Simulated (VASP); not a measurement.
Here is a VASP 6.6.1 calculation.

Contents of INCAR:

```
  PREC = Accurate
  ENCUT = 520
  EDIFF = 1E-6
  ISMEAR = 0
  SIGMA = 0.04
  LREAL = False
  LASPH = True
  NELM = 120
  ALGO = Normal
  ISIF = 2
  LWAVE = False
  LCHARG = False
  LDIPOL = True
  IDIPOL = 3
  DIPOL = 0.5 0.5 0.671
  GGA = PS
  IVDW = 13
  NBANDS = 11
  GGA_COMPAT = False
  NELMDL = -8
```

KPOINTS

```
regular mesh
0
Gamma
  15 15 1
```

File POSCAR:

```
C
1.0
    2.4987496745      0.0000000000      0.0000000000
   -1.2493748372      2.1639806958      0.0000000000
    0.0000000000      0.0000000000     20.9804600188
C
2
Direct
    0.3333333333      0.6666666667      0.6704645831
    1.0000000000      0.0000000000      0.6705423077
```

Potentials or basis: VASP PAW PBE potentials, release 64 (C).

Command:

```sh
$ cat potpaw_PBE.64/C/POTCAR > POTCAR
$ mpirun -np 1 vasp_std > vasp.out
```

(1) Predict the band gap on the k mesh.

(2) Estimate the largest force.

Results:

(1) zero (filled and empty bands touch).

(2) 0.028 eV/Å.

Caveat: the PAW data sets were made with another functional, which shifts forces and pressure a little.

Run time: the PBEsol+D4 single point behind this (2 atoms in its input) took 68 s on one MPI rank of Intel Xeon (Emerald Rapids). The host was shared, so the time is rough.
